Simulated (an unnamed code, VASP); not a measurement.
Two plane-wave programs on Zn2BF

```
CELL_PARAMETERS angstrom
3.30143 0.00000 0.00000
-1.65071 2.85912 0.00000
0.00000 0.00000 6.45710
ATOMIC_POSITIONS crystal
Zn 0.33333 0.66667 0.11185
Zn 0.66667 0.33333 0.55306
B 0.66667 0.33333 0.23915
F 0.00000 0.00000 0.71515
```

Change from the starting cell: species swapped into the LuCuSe2 type (P3m1, No. 156).

Alike in both runs: functional PBE; k mesh 5 × 5 × 3; occupations gaussian, width 0.15 eV; no spin polarisation.

The unnamed code relaxed the structure, and its values are those at the end. VASP's run is a single point on that final structure, the one shown.

|  | VASP | unnamed code |
| --- | --- | --- |
| version | VASP 6.6.1 | unnamed code |
| potentials or method | VASP PAW PBE potentials, release 64 (Zn, B, F), cutoff 600 eV | scalar-relativistic, plane waves, PAW |
| valence electrons in the cell | 34 | 34 |

VASP gave:

- gap on the k mesh at the Fermi level (eV): none
- pressure (GPa): 0.4
- rms of the force components (eV/Å): 0.037

Task: Which values does the unnamed code return?

Result: gap on the k mesh at the Fermi level (eV): none; pressure (GPa): 0.2; rms of the force components (eV/Å): 0.025.

A gap of «none» marks a metal or a gap that the smearing closes. With one functional, cell and mesh, what is left measures potentials, basis and numerics.

The k mesh is coarse, so the values compare programs but aren't converged.

Run times:

- unnamed code: 14 s of wall time on 1 thread of an Intel Xeon 6975P-C (Granite Rapids), started by `dft run input.yaml --threads 1 --pin off --max-ram 2560MiB --backend cpu --events-out ev --progress --plain --runs-dir out`.

Each run was timed once on a shared host, so it is rough. The unnamed code's time covers its whole relaxation, of 12 steps. The unnamed code was a development build.
